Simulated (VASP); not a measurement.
# Sr4AgRu (P6/mmm) in VASP: notebook

Runs on Sr4AgRu. Level: PBE. Tasks: relaxation of cell and atoms, single point.

Program: VASP 6.6.1. These are calculated values, not measurements. Logs are shortened: lines on timing, memory, paths and dates and some standing lists are left out, and cuts for length are marked.

## (1) The cell of the first run

It takes space group P6/mmm (No. 191, hexagonal). The conventional cell has a = 4.940 Å, b = 4.940 Å, c = 8.899 Å, α = 90.00°, β = 90.00°, γ = 120.00°. Sr (site symmetry 3m) has 4 Sr at 2.85 to 3.37 Å and 3 Ru at 3.31 Å within 3.8 Å. Ag (site symmetry 6/mmm) has 12 Sr at 3.97 Å and 2 Ru at 4.45 Å and 6 Ag at 4.94 Å within 5.2 Å. Within 4.5 Å of Ru (site symmetry 6/mmm) lie 12 Sr at 3.31 Å and 2 Ag at 4.45 Å.

The cell was generated, and may not be a known phase.

## (2) Relaxation of cell and atoms, PBE

INCAR reads:

```
SYSTEM = Sr4AgRu
ALGO = Fast ; EDIFF = 1E-6
EDIFFG = -0.04 ; ENCUT = 600
GGA = PE ; IBRION = 2
ISIF = 3 ; ISMEAR = 0
LASPH = .True. ; LCHARG = .False.
LREAL = .False. ; LWAVE = .False.
NELM = 60 ; NSW = 90
PREC = Accurate ; SIGMA = 0.1
```

KPOINTS reads:

```
k-points
0
Gamma
  6 6 2
  0 0 0
```

POSCAR reads:

```
Sr4AgRu
1.0
    4.9403683100      0.0000000000      0.0000000000
   -2.4701841500      4.2784844600      0.0000000000
    0.0000000000      0.0000000000      8.8986277400
Sr Ag Ru
4 1 1
Direct
    0.3333333300      0.6666666700      0.8104009200
    0.3333333300      0.6666666700      0.1895990800
    0.6666666700      0.3333333300      0.1895990800
    0.6666666700      0.3333333300      0.8104009200
    0.0000000000      0.0000000000      0.5000000000
    0.0000000000      0.0000000000      0.0000000000
```

Potentials or basis: VASP PAW PBE potentials, release 64 (Sr_sv, Ag, Ru_pv).

Command:

```console
> cat potpaw_PBE.64/Sr_sv/POTCAR potpaw_PBE.64/Ag/POTCAR potpaw_PBE.64/Ru_pv/POTCAR > POTCAR
> mpirun -np 1 vasp_std > vasp.out
```

OUTCAR:

```text
SYSTEM = Sr4AgRu
   EDIFF = 1E-6
   EDIFFG = -0.04
   ENCUT = 600
   GGA = PE
   IBRION = 2
   ISIF = 3
   ISMEAR = 0
   LASPH = .True.
   LREAL = .False.
   NELM = 60
   NSW = 90
   PREC = Accurate

 ion  position               nearest neighbor table
   1  0.333  0.667  0.810-   4 2.85   4 2.85   4 2.85   6 3.31   6 3.31   6 3.31   2 3.37   5 3.97
                             5 3.97   5 3.97   3 4.42   3 4.42   3 4.42
   2  0.333  0.667  0.190-   3 2.85   3 2.85   3 2.85   6 3.31   6 3.31   6 3.31   1 3.37   5 3.97
                             5 3.97   5 3.97   4 4.42   4 4.42   4 4.42
   3  0.667  0.333  0.190-   2 2.85   2 2.85   2 2.85   6 3.31   6 3.31   6 3.31   4 3.37   5 3.97
                             5 3.97   5 3.97   1 4.42   1 4.42   1 4.42
   4  0.667  0.333  0.810-   1 2.85   1 2.85   1 2.85   6 3.31   6 3.31   6 3.31   3 3.37   5 3.97
                             5 3.97   5 3.97   2 4.42   2 4.42   2 4.42
   5  0.000  0.000  0.500-   1 3.97   2 3.97   3 3.97   4 3.97   1 3.97   2 3.97   3 3.97   4 3.97
                             3 3.97   4 3.97   1 3.97   2 3.97
   6  0.000  0.000  0.000-   1 3.31   2 3.31   3 3.31   4 3.31   1 3.31   2 3.31   3 3.31   4 3.31
                             3 3.31   4 3.31   1 3.31   2 3.31

  LATTYP: Found a hexagonal cell.
 ALAT       =     4.9403683100
 C/A-ratio  =     1.8012073557

  Lattice vectors:

 A1 = (   4.9403683100,   0.0000000000,   0.0000000000)
 A2 = (  -2.4701841500,   4.2784844600,   0.0000000000)
 A3 = (   0.0000000000,   0.0000000000,   8.8986277400)

Analysis of symmetry for initial positions (statically):
=====================================================================
 Subroutine PRICEL returns:
 Original cell was already a primitive cell.

 Routine SETGRP: Setting up the symmetry group for a
 hexagonal supercell.

 Subroutine GETGRP returns: Found 24 space group operations
 (whereof 24 operations were pure point group operations)
 out of a pool of 24 trial point group operations.

The static configuration has the point symmetry D_6h.

Analysis of symmetry for dynamics (positions and initial velocities):
=====================================================================
 Subroutine PRICEL returns:
 Original cell was already a primitive cell.

 Routine SETGRP: Setting up the symmetry group for a
 hexagonal supercell.

 Subroutine GETGRP returns: Found 24 space group operations
 (whereof 24 operations were pure point group operations)
 out of a pool of 24 trial point group operations.

The dynamic configuration has the point symmetry D_6h.

 Subroutine INISYM returns: Found 24 space group operations
[... 108 lines left out ...]
   EFERMI =   0.00;   METHOD = LEGACY
   ISMEAR =     0;   SIGMA  =   0.10  broadening in eV -4-tet -1-fermi 0-gaus
   EFERMI_NEDOS =   21; number of points for ismear=-14 and -15
   IALGO  =     68    algorithm
   IMIX   =      4    mixing-type and parameters
     AMIX     =   0.40;   BMIX     =  1.00
     AMIX_MAG =   1.60;   BMIX_MAG =  1.00
  volume/ion in A,a.u.               =      31.35       211.55
  Fermi-wavevector in a.u.,A,eV,Ry     =   1.148828  2.170971 17.957061  1.319807
  Thomas-Fermi vector in A             =   2.285501
   LORBIT       =      0    0 simple, 1 ext, 2 COOP (PROOUT), +10 PAW based schemes
   GGA     = PE    functional components
   LHFCALC =     F    Hartree Fock is set to
   AEXX    =    0.0000 exact exchange contribution
   IVDW    =     0    specifies the selected vdW correction
   LEPSILON=     F    determine dielectric tensor
   LRPA    =     F    only Hartree local field effects (RPA)
 conjugate gradient relaxation of ions
 non-spin polarized calculation
 RMM-DIIS sequential band-by-band and
 Gauss-broadening in eV      SIGMA  =   0.10
  energy-cutoff  :      600.00
  volume of cell :      188.09
 maximum number of plane-waves:      6312
 NGX is ok and might be reduce to    40

--------------------------------------- Ionic step        1  -------------------------------------------

 number of electron      65.0000000 magnetization

 Free energy of the ion-electron system (eV)
  ---------------------------------------------------
  ext. energy  EPLUGINS =         0.00000000
  ---------------------------------------------------
  free energy    TOTEN  =       -12.84921520 eV

  energy without entropy =      -12.83311738  energy(sigma->0) =      -12.84116629

------------------------ aborting loop because EDIFF is reached ----------------------------------------

  FORCE on cell =-STRESS in cart. coord.  units (eV):
  Direction    XX          YY          ZZ          XY          YZ          ZX
  --------------------------------------------------------------------------------------
  -------------------------------------------------------------------------------------
  Total        8.6419802      8.6419802     -4.9079759      0.0000000      0.0000000      0.0000000
  in kB       73.6124926     73.6124926    -41.8061982      0.0000001      0.0000000      0.0000000
  external PRESSURE =      35.1395957 kB  Pullay stress =       0.0000000 kB
[... 101 lines left out ...]
  FREE ENERGIE OF THE ION-ELECTRON SYSTEM (eV)
  ---------------------------------------------------
  free  energy   TOTEN  =       -13.8615353961 eV

  energy  without entropy=      -13.8159886378  energy(sigma->0) =      -13.83876202

[... ionic steps 4 to 11 ...]

--------------------------------------- Ionic step       12  -------------------------------------------

 number of electron      65.0000001 magnetization

 E-fermi :   3.7202     XC(G=0):  -9.3194

 val. band max:        3.7080747242   @ k =   0.1667   0.1667   0.0000
 cond. band min:       3.7380274527   @ k =   0.3333   0.1667   0.0000
 fundamental gap:      0.0299527285
 Fermi energy:         3.7202404391

 k-point     1 :       0.0000    0.0000    0.0000
  band No.  band energies     occupation
      1     -37.7880      2.00000
      2     -37.6574      2.00000
      3     -37.6574      2.00000
      4     -32.4564      2.00000
      5     -32.3925      2.00000
      6     -32.2340      2.00000
[... 656 lines left out ...]
--------------------------------------- Ionic step       14  -------------------------------------------

 number of electron      65.0000000 magnetization

 Free energy of the ion-electron system (eV)
  ---------------------------------------------------
  ext. energy  EPLUGINS =         0.00000000
  ---------------------------------------------------
  free energy    TOTEN  =       -14.99217321 eV

  energy without entropy =      -14.94522880  energy(sigma->0) =      -14.96870101

 E-fermi :   3.7938     XC(G=0):  -9.3553

 val. band max:        3.7762784853   @ k =   0.1667   0.1667   0.0000
 cond. band min:       3.7986534556   @ k =   0.3333   0.1667   0.0000
 fundamental gap:      0.0223749703
 Fermi energy:         3.7937580499

 k-point     1 :       0.0000    0.0000    0.0000
  band No.  band energies     occupation
      1     -37.7407      2.00000
      2     -37.6151      2.00000
      3     -37.6151      2.00000
      4     -32.3901      2.00000
      5     -32.3160      2.00000
      6     -32.1612      2.00000
[... 610 lines left out ...]
  FREE ENERGIE OF THE ION-ELECTRON SYSTEM (eV)
  ---------------------------------------------------
  free  energy   TOTEN  =       -14.9921732119 eV

  energy  without entropy=      -14.9452288010  energy(sigma->0) =      -14.96870101

 reached required accuracy - stopping structural energy minimisation
```

OSZICAR:

```text
N       E                     dE             d eps       ncg     rms          rms(c)
DAV:   1     0.560842407243E+03    0.56084E+03   -0.35004E+04  1108   0.170E+03
DAV:   2     0.224582747570E+02   -0.53838E+03   -0.52300E+03  1238   0.414E+02
DAV:   3    -0.135374909025E+02   -0.35996E+02   -0.35109E+02  1633   0.836E+01
[... 308 lines left out ...]
RMM:  10    -0.149921618380E+02   -0.72402E-05   -0.13183E-04  1558   0.429E-02    0.262E-02
RMM:  11    -0.149921706625E+02   -0.88245E-05   -0.75787E-05  1605   0.276E-02    0.102E-02
RMM:  12    -0.149921734262E+02   -0.27637E-05   -0.30901E-05  1235   0.148E-02    0.109E-02
RMM:  13    -0.149921732174E+02    0.20872E-06   -0.13722E-05  1071   0.109E-02    0.432E-03
RMM:  14    -0.149921732119E+02    0.55397E-08   -0.70638E-06   951   0.732E-03
  14 F= -.14992173E+02 E0= -.14968701E+02  d E =-.405263E-02
```

CONTCAR:

```text
Sr4AgRu
   1.00000000000000
     5.5343976311999965    0.0000000006037386   -0.0000000000000000
    -2.7671988094759454    4.7929289422816437    0.0000000000000000
    -0.0000000000000000   -0.0000000000000000    6.9403007334034124
  Sr              Ag              Ru
     4     1     1
Direct
     0.3333333300000021    0.6666666699999979    0.7620939741061723
     0.3333333300000021    0.6666666699999979    0.2379060258938276
     0.6666666699999979    0.3333333300000021    0.2379060258938276
     0.6666666699999979    0.3333333300000021    0.7620939741061723
     0.0000000000000000    1.0000000000000000    0.5000000000000000
     0.0000000000000000    1.0000000000000000    1.0000000000000000

  0.00000000E+00  0.00000000E+00  0.00000000E+00
  0.00000000E+00  0.00000000E+00  0.00000000E+00
  0.00000000E+00  0.00000000E+00  0.00000000E+00
  0.00000000E+00  0.00000000E+00  0.00000000E+00
  0.00000000E+00  0.00000000E+00  0.00000000E+00
  0.00000000E+00  0.00000000E+00  0.00000000E+00
```

It took 68 min on 1 thread of Intel Xeon Platinum 8488C (Sapphire Rapids), shared host; peak memory 0.45 GiB.

Results:

- Free energy: -14.9922 eV
- Relaxed volume: 30.68 Å³/atom
- Relaxed cell: a = 5.534 Å, b = 5.534 Å, c = 6.940 Å, α = 90.00°, β = 90.00°, γ = 120.00°
- Space group after relaxing (to 0.1 Å): P6/mmm (No. 191)
- Energy gained by relaxing: 357.2 meV/atom
- Ionic steps: 14
- Pressure after relaxing: 0.0 GPa
- Largest force after relaxing: 0.009 eV/Å
- Band gap on the k mesh: zero (an odd number of electrons rules out a gap without spin polarisation)

Forces in eV/Å, atoms in the order of the input:
```
Sr   0.000  0.000  0.009
Sr   0.000  0.000 -0.009
Sr   0.000  0.000 -0.009
Sr   0.000  0.000  0.009
Ag   0.000  0.000  0.000
Ru   0.000  0.000  0.000
```

Stress tensor (GPa, compression positive):
```
-0.07  0.00  0.00
 0.00 -0.07  0.00
 0.00  0.00  0.04
```

The path:
| step | energy change (eV) | largest force (eV/Å) | pressure (GPa) | volume (Å³) |
| --- | --- | --- | --- | --- |
| 1 | 0.0000 | 0.4514 | 3.51 | 188.09 |
| 2 | -0.8888 | 0.7100 | 0.14 | 206.65 |
| 3 | -1.0123 | 0.8265 | -0.78 | 214.79 |
| 4 | -1.0264 | 0.8690 | -1.10 | 217.90 |
| 5 | -1.2574 | 0.8355 | -1.16 | 212.39 |
| 6 | -1.8864 | 0.6291 | -0.97 | 195.78 |
| 7 | -1.2783 | 1.1049 | 3.89 | 162.16 |
| 8 | -2.0022 | 0.6788 | -0.12 | 186.97 |
| 9 | -2.0502 | 0.0983 | 1.48 | 174.60 |
| 10 | -2.0900 | 0.3877 | 0.72 | 179.50 |
| 11 | -2.0899 | 0.3348 | 0.87 | 178.43 |
| 12 | -2.1140 | 0.3086 | -0.29 | 185.86 |
| 13 | -2.1389 | 0.0632 | 0.16 | 182.66 |
| 14 | -2.1430 | 0.0093 | -0.04 | 184.10 |

Final structure:
```cif
data_structure
_symmetry_space_group_name_H-M 'P 1'
_symmetry_Int_Tables_number 1
_cell_length_a 5.5344
_cell_length_b 5.5344
_cell_length_c 6.9403
_cell_angle_alpha 90.000
_cell_angle_beta 90.000
_cell_angle_gamma 120.000
_cell_volume 184.10
loop_
_atom_site_label
_atom_site_type_symbol
_atom_site_fract_x
_atom_site_fract_y
_atom_site_fract_z
_atom_site_occupancy
Sr1 Sr 0.33333 0.66667 0.76209 1
Sr2 Sr 0.33333 0.66667 0.23791 1
Sr3 Sr 0.66667 0.33333 0.23791 1
Sr4 Sr 0.66667 0.33333 0.76209 1
Ag1 Ag 0.00000 0.00000 0.50000 1
Ru1 Ru 0.00000 0.00000 0.00000 1
```

Caveat: a cell axis changed by over 15 % at a fixed basis, so the end point is rough.

## (3) Relaxation of cell and atoms, PBE

This run uses another cell than the first one, of 30.47 Å³/atom.

INCAR reads:

```
SYSTEM = Sr4AgRu
PREC = Accurate
ENCUT = 600
EDIFF = 1E-6
ISMEAR = 0
SIGMA = 0.1
LREAL = .False.
LASPH = .True.
NELM = 60
ALGO = Fast
ISIF = 3
LWAVE = .False.
LCHARG = .False.
GGA = PE
IBRION = 2
NSW = 90
EDIFFG = -0.04
```

KPOINTS reads:

```
regular mesh
0
Gamma
  6 6 4
  0 0 0
```

POSCAR reads:

```
Sr4AgRu
1.0
    5.5079426470      0.0000000000      0.0000000000
   -2.7539713235      4.7700182549      0.0000000000
    0.0000000000      0.0000000000      6.9588357115
Sr Ag Ru
4 1 1
Direct
    0.3333333333      0.6666666667      0.7633322565
    0.3333333333      0.6666666667      0.2366677435
    0.6666666667      0.3333333333      0.2366677435
    0.6666666667      0.3333333333      0.7633322565
    0.0000000000      0.0000000000      0.5000000000
    0.0000000000      0.0000000000      0.0000000000
```

Potentials or basis: VASP PAW PBE potentials, release 64 (Sr_sv, Ag, Ru_pv).

Command:

```console
> cat potpaw_PBE.64/Sr_sv/POTCAR potpaw_PBE.64/Ag/POTCAR potpaw_PBE.64/Ru_pv/POTCAR > POTCAR
> mpirun -np 1 vasp_std > vasp.out
```

Run time: 14 min. Hardware: 1 thread of Intel Xeon Platinum 8488C (Sapphire Rapids), shared host; peak memory 0.49 GiB.

It converged, with:

```yaml
Free_energy: -15.1131 eV
Relaxed_volume: 30.11 Å³/atom
Relaxed_cell: a = 5.481 Å, b = 5.481 Å, c = 6.944 Å, α = 90.00°, β = 90.00°, γ = 120.00°
Space_group_after_relaxing_to_0.1_Å: P6/mmm (No. 191)
Energy_gained_by_relaxing: 0.4 meV/atom
Ionic_steps: 3
Pressure_after_relaxing: 0.1 GPa
Largest_force_after_relaxing: 0.021 eV/Å
Band_gap_on_the_k_mesh: zero (an odd number of electrons rules out a gap without spin polarisation)
```

Forces on the atoms (eV/Å):
```
Sr   0.000  0.000 -0.021
Sr   0.000  0.000  0.021
Sr   0.000  0.000  0.021
Sr   0.000  0.000 -0.021
Ag   0.000  0.000  0.000
Ru   0.000  0.000  0.000
```

Stress tensor (GPa, compression positive):
```
 0.10  0.00  0.00
 0.00  0.10  0.00
 0.00  0.00 -0.02
```

The path:
```
step  energy change (eV)  largest force (eV/Å)  pressure (GPa)  volume (Å³)
   1              0.0000                0.0645           -0.22       182.83
   2             -0.0017                0.0436           -0.08       181.74
   3             -0.0021                0.0214            0.06       180.65
```

Final structure:
```
Sr Ag Ru
1.0
     5.48083    0.00000    0.00000
    -2.74042    4.74654    0.00000
     0.00000    0.00000    6.94393
Sr Ag Ru
4 1 1
Direct
  0.33333 0.66667 0.76243
  0.33333 0.66667 0.23757
  0.66667 0.33333 0.23757
  0.66667 0.33333 0.76243
  0.00000 0.00000 0.50000
  0.00000 0.00000 0.00000
```

Levels at points of the mesh, in eV from the Fermi level:
```
           k point  band 29  band 30  band 31  band 32  band 33  band 34  band 35  band 36
(0.00, 0.00, 0.00)    -1.14    -0.71    -0.71     0.06     0.45     0.45     1.30     1.30
(0.50, 0.00, 0.00)    -0.82    -0.64    -0.63    -0.63     0.22     0.24     0.42     0.89
(0.00, 0.00, 0.50)    -0.92    -0.92    -0.92     1.16     1.16     1.23     1.46     1.46
(0.50, 0.00, 0.50)    -0.78    -0.75    -0.72    -0.63    -0.25     0.25     0.28     0.84
```

## (4) Single point, PBE, collinear spin, ferromagnetic start

This run uses another cell than the first one, of 30.11 Å³/atom.

INCAR reads:

```
PREC = Accurate
ENCUT = 520
EDIFF = 1E-6
ISMEAR = 0
SIGMA = 0.1
LREAL = False
LASPH = True
NELM = 150
ALGO = Normal
ISIF = 2
LWAVE = False
LCHARG = True
ISPIN = 2
MAGMOM = 0 0 0 0 0 1
LORBIT = 11
LMAXMIX = 4
GGA = PE
LELF = True
LVHAR = True
NBANDS = 46
```

KPOINTS reads:

```
Automatic mesh
0
Gamma
  6 6 4
```

POSCAR reads:

```
Sr4AgRu
1.0
    5.4843937826      0.0000000000      0.0000000000
   -2.7421968913      4.7496243401      0.0000000000
    0.0000000000      0.0000000000      6.9345278721
Sr Ag Ru
4 1 1
Direct
    0.3333333333      0.6666666667      0.7617932742
    0.3333333333      0.6666666667      0.2382067258
    0.6666666667      0.3333333333      0.2382067258
    0.6666666667      0.3333333333      0.7617932742
    0.0000000000      0.0000000000      0.5000000000
    0.0000000000      0.0000000000      0.0000000000
```

Command:

```console
> cat potpaw_PBE.64/Sr_sv/POTCAR potpaw_PBE.64/Ag/POTCAR potpaw_PBE.64/Ru_pv/POTCAR > POTCAR
> mpirun -np 1 vasp_std > vasp.out
```

Wall time 8.5 min (1 thread of Intel Xeon 8481C, shared host); peak memory 0.54 GiB.

It converged, with:

```yaml
Free_energy: -15.1141 eV
Pressure: 0.1 GPa
Largest_force: 0.006 eV/Å
Net_moment: 0.10 μB per cell
Valence_electrons_inside_the_program's_atomic_spheres: Sr 8.07; Ag 9.75; Ru 12.36
```

Forces in eV/Å, atoms in the order of the input:
```
Sr   0.000  0.000  0.006
Sr   0.000  0.000 -0.006
Sr   0.000  0.000 -0.006
Sr   0.000  0.000  0.006
Ag   0.000  0.000  0.000
Ru   0.000  0.000  0.000
```

Levels at points of the mesh, in eV from the Fermi level:
Spin up:
| k point | band 28 | band 29 | band 30 | band 31 | band 32 | band 33 | band 34 | band 35 | band 36 | band 37 |
| --- | --- | --- | --- | --- | --- | --- | --- | --- | --- | --- |
| (0.00, 0.00, 0.00) | -1.20 | -1.13 | -0.71 | -0.71 | 0.06 | 0.44 | 0.44 | 1.28 | 1.28 | 1.38 |
| (0.50, 0.00, 0.00) | -1.15 | -0.82 | -0.66 | -0.63 | -0.63 | 0.21 | 0.24 | 0.41 | 0.89 | 1.16 |
| (0.00, 0.00, 0.50) | -1.11 | -0.92 | -0.92 | -0.92 | 1.16 | 1.16 | 1.23 | 1.44 | 1.44 | 1.57 |
| (0.50, 0.00, 0.50) | -1.26 | -0.79 | -0.76 | -0.72 | -0.63 | -0.26 | 0.22 | 0.28 | 0.82 | 1.65 |
Spin down:
| k point | band 28 | band 29 | band 30 | band 31 | band 32 | band 33 | band 34 | band 35 | band 36 | band 37 |
| --- | --- | --- | --- | --- | --- | --- | --- | --- | --- | --- |
| (0.00, 0.00, 0.00) | -1.19 | -1.13 | -0.70 | -0.70 | 0.09 | 0.45 | 0.45 | 1.31 | 1.31 | 1.39 |
| (0.50, 0.00, 0.00) | -1.14 | -0.81 | -0.63 | -0.62 | -0.62 | 0.23 | 0.24 | 0.44 | 0.90 | 1.18 |
| (0.00, 0.00, 0.50) | -1.10 | -0.91 | -0.91 | -0.91 | 1.16 | 1.16 | 1.25 | 1.46 | 1.46 | 1.61 |
| (0.50, 0.00, 0.50) | -1.25 | -0.78 | -0.75 | -0.71 | -0.62 | -0.23 | 0.26 | 0.30 | 0.85 | 1.66 |

## (5) Overview

```tsv
task	spin	cell	k mesh	cutoff (eV)	gap on the mesh (eV)	pressure (GPa)	relaxed volume (Å³/atom)	largest force (eV/Å)
relaxation of cell and atoms	off	relaxed from a = 4.940, b = 4.940, c = 8.899 Å, angles 90.0, 90.0, 120.0°, 6 atoms, atomic positions A	6 × 6 × 2	600	none	0.0	30.68	0.01
relaxation of cell and atoms	off	relaxed from a = 5.508, b = 5.508, c = 6.959 Å, angles 90.0, 90.0, 120.0°, 6 atoms, atomic positions B	6 × 6 × 4	600	none	0.1	30.11	0.02
single point	collinear, ferromagnetic start	a = 5.484, b = 5.484, c = 6.935 Å, angles 90.0, 90.0, 120.0°, 6 atoms, atomic positions C	6 × 6 × 4	520	none	0.1	-	0.01
```

Alike in all rows: level PBE; potentials or basis VASP PAW PBE potentials, release 64 (Sr_sv, Ag, Ru_pv); smearing gaussian 0.1 eV.

Caveats: a cell axis changed by over 15 % at a fixed basis, so the end point is rough (at least some runs).

Absolute energies hang on the potentials; compare differences alone.

The gap in the log of VASP goes by the Fermi energy; the results here count the filled bands.